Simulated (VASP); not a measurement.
Wanted: the native input for a VASP 6.6.1 run.

| Quantity | Value |
| --- | --- |
| Task | single point |
| Functional | PBE |
| Potentials or basis | VASP PAW PBE potentials, release 64 (Cd, S) |
| Cutoff | 500 eV |
| k mesh | 10 × 10 × 10 |
| Occupations | tetrahedron |
| Spin | no spin polarisation |
| Dipole correction | no |
| Further INCAR settings | ALGO = Normal; EDIFF = 1e-06; NBANDS = 16 |

The structure of CdS lies in POSCAR:

```
CdS
1.0
    0.0000000000      2.9099991734      2.9099991734
    2.9099991734      0.0000000000      2.9099991734
    2.9099991734      2.9099991734      0.0000000000
Cd S
1 1
Direct
    0.0000000000      0.0000000000      0.0000000000
    0.7500000000      0.7500000000      0.7500000000
```

These files were run (other wordings do the same):

INCAR

```
ALGO     = Normal         # electronic algorithm
EDIFF    = 1E-6           # SCF threshold, eV
ENCUT    = 500            # plane-wave cutoff, eV
GGA      = PE             # functional
GGA_COMPAT= F            
ISIF     = 2              # what is computed and relaxed
ISMEAR   = -4             # smearing method
LASPH    = T              # aspherical terms in the spheres
LCHARG   = F              # write CHGCAR
LREAL    = F              # projectors in reciprocal space
LWAVE    = F              # write WAVECAR
NBANDS   = 16             # bands
NELM     = 120            # most SCF steps
PREC     = Accurate       # precision mode
SIGMA    = 0.1            # smearing width, eV
```

KPOINTS

```
k-points
0
Gamma
  10 10 10
```

Potentials or basis: VASP PAW PBE potentials, release 64 (Cd, S).

The run is started by

```console
$ cat potpaw_PBE.64/Cd/POTCAR potpaw_PBE.64/S/POTCAR > POTCAR
$ mpirun -np 1 vasp_std > vasp.out
```

It gave:

```json
{"Pressure": "3.7 GPa", "Band gap on the k mesh": "1.16 eV"}
```

Caveat: the cell stands under pressure.

Wall time 76 s on 1 thread of Intel Xeon 8259CL (shared host), peak memory 0.19 GiB.
